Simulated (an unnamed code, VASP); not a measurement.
# Two plane-wave programs on Sr

```xyz
2
Lattice="4.3025 0.0000 0.0000 -2.1513 3.7261 0.0000 0.0000 0.0000 7.0260" Properties=species:S:1:pos:R:3 pbc="T T T"
Sr    0.0000    2.4841    1.7565
Sr    2.1513    1.2420    5.2695
```

Alike in both runs: task relaxation of cell and atoms; functional PBE; k mesh 9 × 9 × 5; occupations fermi-dirac, width 0.1 eV; no spin polarisation.

|  | VASP | unnamed code |
| --- | --- | --- |
| version | VASP 6.6.1 | unnamed code |
| potentials or method | VASP PAW PBE potentials, release 64 (Sr_sv) | plane waves (420 eV) with PAW, scalar-relativistic |
| plane-wave cutoff (eV) | 600 | 420 |
| valence electrons in the cell | 20 | 20 |

```tsv
	VASP	unnamed code	unnamed code less VASP
relaxed volume (Å³/atom)	55.47	55.30	-0.168
relaxed length of the cell vector where the two differ most in proportion (Å)	4.278	4.272	-0.0067
```

Cost of the runs:

- unnamed code: 21 s of wall time on 1 thread of an Intel Xeon Platinum 8259CL (Skylake/Cascade Lake), started by `dft run input.yaml --threads 1 --pin off --max-ram 3584MiB --backend cpu --events-out ev --progress --plain --runs-dir out`.

Each time is that of a single run on a host shared with other jobs, which can slow it. The unnamed code's time covers its whole relaxation, of 4 steps. The unnamed code was a development build.
